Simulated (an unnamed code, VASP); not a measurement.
# In3Sb: VASP beside the unnamed code

```
In Sb
1.0
     4.89694   -0.07518   -0.03451
    -0.07518    4.80592    0.04560
    -0.03451    0.04560    4.79340
In Sb
3 1
Direct
  0.47890 0.52178 0.02530
  0.51996 0.98470 0.48108
  0.99701 0.50107 0.49537
  0.00468 0.99809 0.97991
```

Change from the starting cell: kmesh displaced: [2, 2, 2] Gamma-centred.

Alike in both runs: task single point; functional r2SCAN; k mesh 2 × 2 × 2; occupations gaussian, width 0.1 eV; no spin polarisation.

|  | VASP | unnamed code |
| --- | --- | --- |
| version | VASP 6.6.1 | unnamed code |
| potentials or method | VASP PAW PBE potentials, release 64 (In_d, Sb), cutoff 520 eV | scalar-relativistic, plane waves, PAW |
| valence electrons in the cell | 44 | 54 |

|  | VASP | unnamed code | unnamed code less VASP |
| --- | --- | --- | --- |
| gap on the k mesh at the Fermi level (eV) | none | none | - |
| pressure (GPa) | -0.6 | -0.6 | 0.00 |
| traceless stress, the component that is largest in VASP (GPa) | 1.41 | 1.42 | +0.014 |
| rms of the force components (eV/Å) | 0.265 | 0.265 | -0.0001 |

VASP's potentials were made for PBE, not for r2SCAN. Atom by atom the forces differ by 0.002 eV/Å (rms over components). A gap of «none» marks a metal or a gap that the smearing closes. VASP's potentials hold 44 valence electrons a cell and the unnamed code's 54, so a difference there can come from the potentials and not from the codes.

The k mesh is coarse, so the values compare programs but aren't converged. Neither program's run includes spin-orbit coupling.

Run times:

|  | VASP | unnamed code |
| --- | --- | --- |
| wall time | not given | 18 s |
| run on | 1 core | 1 thread |
| processor | AMD EPYC 9R45 (Zen 5) | Intel Xeon at 2.5 GHz (Skylake/Cascade Lake) |
| launch command | `mpirun -np 1 vasp_std > vasp.out` | `dft run input.yaml --threads 1 --pin off --max-ram 2560MiB --backend cpu --events-out ev --progress --plain --runs-dir out` |

Each time is that of a single run on a host shared with other jobs, which can slow it. A run may also have computed things that aren't shown. The unnamed code was a development build. These times show the scale of the cost.
